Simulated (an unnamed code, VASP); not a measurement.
**Ca3CdF8 in VASP and in the unnamed code**

```
Ca F Cd
1.0
     3.83949   -5.42681    0.00000
     3.83949    5.42681    0.00000
     0.00000    0.00000    3.83514
Ca F Cd
3 8 1
Cartesian
  1.9197 2.7134 0.0000
  0.0000 0.0000 1.9176
  1.9197 -2.7134 0.0000
  1.9269 -1.3543 1.9176
  1.9269 1.3543 1.9176
  3.8395 -4.0661 0.0000
  3.8395 -1.3495 0.0000
  3.8395 1.3495 0.0000
  3.8395 4.0661 0.0000
  5.7521 -1.3543 1.9176
  5.7521 1.3543 1.9176
  3.8395 0.0000 1.9176
```

Alike in both runs: task single point; functional PBE; k mesh 4 × 4 × 6; non-collinear spin, spin-orbit coupling.

|  | VASP | unnamed code |
| --- | --- | --- |
| version | VASP 6.6.1 | unnamed code |
| potentials or method | VASP PAW PBE potentials, release 64 (Ca_sv, F, Cd) | plane waves, PAW |
| plane-wave cutoff (eV) | 520 | 420 |
| occupations | gaussian, width 0.01 eV | fixed |
| valence electrons in the cell | 98 | 106 |

```tsv
	VASP	unnamed code	unnamed code less VASP
pressure (GPa)	4.3	3.9	-0.41
rms of the force components (eV/Å)	0.039	0.033	-0.0059
```

VASP's potentials hold 98 valence electrons a cell and the unnamed code's 106, so a difference there can come from the potentials and not from the codes.

Cost of the runs:

- unnamed code: 14 s of wall time on 1 NVIDIA H100 GPU, with 2 threads of an AMD EPYC 7R13 (Zen 3).

Each run was timed once on a shared host, so it is rough. A run may also have computed things that aren't shown. The unnamed code was a development build. These times show the scale of the cost.
